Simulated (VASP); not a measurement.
Set up this calculation in VASP 6.6.1, as the native input.

```
Task                   : single point
Functional             : r2SCAN
Potentials or basis    : VASP PAW PBE potentials, release 64 (In_d, P)
Cutoff                 : 550 eV
k mesh                 : 8 × 8 × 8
Occupations            : gaussian, width 0.01 eV
Spin                   : no spin polarisation
Dipole correction      : no
Further INCAR settings : ALGO = Normal; EDIFF = 1e-06; NBANDS = 16
```

Crystal: InP.

```
In P
1.0
     0.00000    2.95413    2.95413
     2.95413    0.00000    2.95413
     2.95413    2.95413    0.00000
In P
1 1
Direct
  0.00000 0.00000 0.00000
  0.75000 0.75000 0.75000
```

These files were run (other wordings do the same):

POSCAR

```
InP
1.0
    0.0000000000      2.9541317328      2.9541317328
    2.9541317328      0.0000000000      2.9541317328
    2.9541317328      2.9541317328      0.0000000000
In P
1 1
Direct
    0.0000000000      0.0000000000      0.0000000000
    0.7500000000      0.7500000000      0.7500000000
```

INCAR.step1

```
SYSTEM = InP
  ALGO = Normal
  EDIFF = 1E-5
  ENCUT = 550
  GGA = PE
  GGA_COMPAT = .FALSE.
  ISMEAR = 0
  LASPH = .TRUE.
  LCHARG = .FALSE.
  LREAL = .FALSE.
  LWAVE = .TRUE.
  NBANDS = 16
  NELM = 120
  PREC = Accurate
  SIGMA = 0.01
```

INCAR.step2

```
SYSTEM = InP
  ALGO = Normal
  EDIFF = 1E-6
  ENCUT = 550
  GGA_COMPAT = .FALSE.
  ISIF = 2
  ISMEAR = 0
  ISTART = 1
  LASPH = .TRUE.
  LCHARG = .FALSE.
  LMIXTAU = .TRUE.
  LREAL = .FALSE.
  LWAVE = .FALSE.
  METAGGA = R2SCAN
  NBANDS = 16
  NELM = 120
  PREC = Accurate
  SIGMA = 0.01
```

KPOINTS

```
k-points
0
G
  8 8 8
  0 0 0
```

Potentials or basis: VASP PAW PBE potentials, release 64 (In_d, P).

Launch:

```sh
$ cat potpaw_PBE.64/In_d/POTCAR potpaw_PBE.64/P/POTCAR > POTCAR
$ cp INCAR.step1 INCAR
$ mpirun -np 1 vasp_std > vasp.out
$ cp INCAR.step2 INCAR
$ mpirun -np 1 vasp_std > vasp.out
```

Results of the run:

```yaml
Pressure: -0.1 GPa
Band_gap_on_the_k_mesh: 1.03 eV
```

Caveat: the PAW data sets were made with another functional, which shifts forces and pressure a little; spin-orbit coupling is left out, which moves the levels of the heavy elements.

Wall time 59 s on 1 thread of Intel Xeon 8481C, with other jobs on the host, peak memory 0.19 GiB.
